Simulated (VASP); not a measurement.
Runs of VASP 6.6.1 on In2Au. The structure is that of space group Fm-3m (No. 225), or close to it. The cells are those of the table. 

| task | cell | gap on the mesh (eV) | pressure (GPa) |
| --- | --- | --- | --- |
| single point | a = 4.621, b = 4.621, c = 4.598 Å, angles 60.2, 60.2, 59.7°, 3 atoms | none | -1.9 |
| single point | a = 4.552, b = 4.552, c = 4.598 Å, angles 59.7, 59.7, 60.7°, 3 atoms | none | 0.3 |
| single point | a = 4.644, b = 4.644, c = 4.598 Å, angles 60.3, 60.3, 59.3°, 3 atoms | none | (a) |
| single point | a = 4.575, b = 4.575, c = 4.598 Å, angles 59.8, 59.8, 60.3°, 3 atoms | none | -0.5 |
| electric field gradients | a = 4.658 Å, angles 60.0°, 3 atoms | none | -3.6 |
| electric field gradients | a = 4.552, b = 4.552, c = 4.598 Å, angles 59.7, 59.7, 60.7°, 3 atoms | none | 0.3 |

Alike in all rows: level LDA; potentials or basis VASP PAW LDA potentials, release 64 (In_d, Au); no spin polarisation; k mesh 10 × 10 × 10; cutoff (eV) 520; smearing fermi-dirac 0.05 eV.

Question: Estimate the missing entries.

Answer: (a) -2.5.

Caveats: spin-orbit coupling is left out, which moves the levels of the heavy elements; the cell stands under tension (at least some runs).

A k mesh can miss the band edges, and the runs leave out spin-orbit coupling on Au, In.

A gap of «none» marks levels without a gap at the run's occupations.

Cost: 5 timed runs behind this (inputs of 3 atoms) took 44 to 95 s of wall time each (median 86 s), on one MPI rank of AMD EPYC 9R45 (Zen 5) or Intel Xeon Platinum 8488C (Sapphire Rapids). Launch command: `mpirun -np 1 vasp_std > vasp.out`. The hosts were shared with other jobs, which can slow a run.
